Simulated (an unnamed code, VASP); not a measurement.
## HfRu5 in VASP and in the unnamed code

```
Hf Ru
1.0
     0.00000    3.59812    3.59812
     3.59812    0.00000    3.59812
     3.59812    3.59812    0.00000
Hf Ru
1 5
Cartesian
  0.0000 0.0000 0.0000
  4.4937 2.7026 4.4937
  2.7026 2.7026 2.7026
  2.7026 4.4937 4.4937
  4.4937 4.4937 2.7026
  5.3972 5.3972 5.3972
```

Alike in both runs: functional PBE; k mesh 10 × 10 × 10; occupations gaussian, width 0.1 eV; no spin polarisation.

The unnamed code relaxed the structure, and its values are those at the end. VASP's run is a single point on that final structure, the one shown.

|  | VASP | unnamed code |
| --- | --- | --- |
| version | VASP 6.6.1 | unnamed code |
| potentials or method | VASP PAW PBE potentials, release 64 (Hf_pv, Ru_pv) | scalar-relativistic, plane waves, PAW |
| plane-wave cutoff (eV) | 520 | 420 |
| valence electrons in the cell | 80 | 106 |

The unnamed code gave:

| Property | Result |
| --- | --- |
| gap on the k mesh at the Fermi level (eV) | none |
| pressure (GPa) | 0.0 |
| rms of the force components (eV/Å) | 0.001 |

Task: What did VASP give for the same quantities?

Result: gap on the k mesh at the Fermi level (eV): none; pressure (GPa): -0.4; rms of the force components (eV/Å): 0.009.

A gap of «none» marks a metal or a gap that the smearing closes. VASP's potentials hold 80 valence electrons a cell and the unnamed code's 106, so a difference there can come from the potentials and not from the codes.

Neither program's run includes spin-orbit coupling.

Run times:

|  | VASP | unnamed code |
| --- | --- | --- |
| wall time | not given | 31 s |
| run on | 1 core | 1 thread |
| processor | Intel Xeon 8259CL | AMD EPYC 9R45 (Zen 5) |
| launch command | `mpirun -np 1 vasp_std > vasp.out` | `dft run input.yaml --threads 1 --pin off --max-ram 2560MiB --backend cpu --events-out ev --progress --plain --runs-dir out` |

Each time is that of a single run on a shared host, so it is rough. The unnamed code's time covers its whole relaxation, of 4 steps. The unnamed code was a development build.
